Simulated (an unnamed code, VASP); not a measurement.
# Ga: VASP beside the unnamed code

```
CELL_PARAMETERS angstrom
2.24887 -3.81656 0.00000
2.24887 3.81656 0.00000
0.00000 0.00000 4.51833
ATOMIC_POSITIONS crystal
Ga 0.65587 0.34413 0.41691
Ga 0.84413 0.15587 0.91691
Ga 0.34413 0.65587 0.58309
Ga 0.15587 0.84413 0.08309
```

Alike in both runs: functional PBE; dispersion D3(BJ); k mesh 12 × 12 × 10; occupations gaussian, width 0.1 eV; no spin polarisation.

The unnamed code relaxed the structure, and its values are those at the end. VASP's run is a single point on that final structure, the one shown.

|  | VASP | unnamed code |
| --- | --- | --- |
| version | VASP 6.6.1 | unnamed code |
| potentials or method | VASP PAW PBE potentials, release 64 (Ga_d) | scalar-relativistic, plane waves, PAW |
| plane-wave cutoff (eV) | 520 | 420 |
| valence electrons in the cell | 52 | 52 |

```csv
,VASP,unnamed code,unnamed code less VASP
gap on the k mesh at the Fermi level (eV),none,none,-
pressure (GPa),0.1,0.0,-0.13
```

A gap of «none» marks a metal or a gap that the smearing closes.

Time and hardware:

- unnamed code: 80 s of wall time on 2 threads of an Intel Xeon 6975P-C (Granite Rapids), started by `dft run input.yaml --threads 2 --pin off --max-ram 5120MiB --backend cpu --events-out ev --progress --plain --runs-dir out`.

Each run was timed once on a shared host, so it is rough. The unnamed code's time covers its whole relaxation, of 6 steps. The unnamed code was a development build.
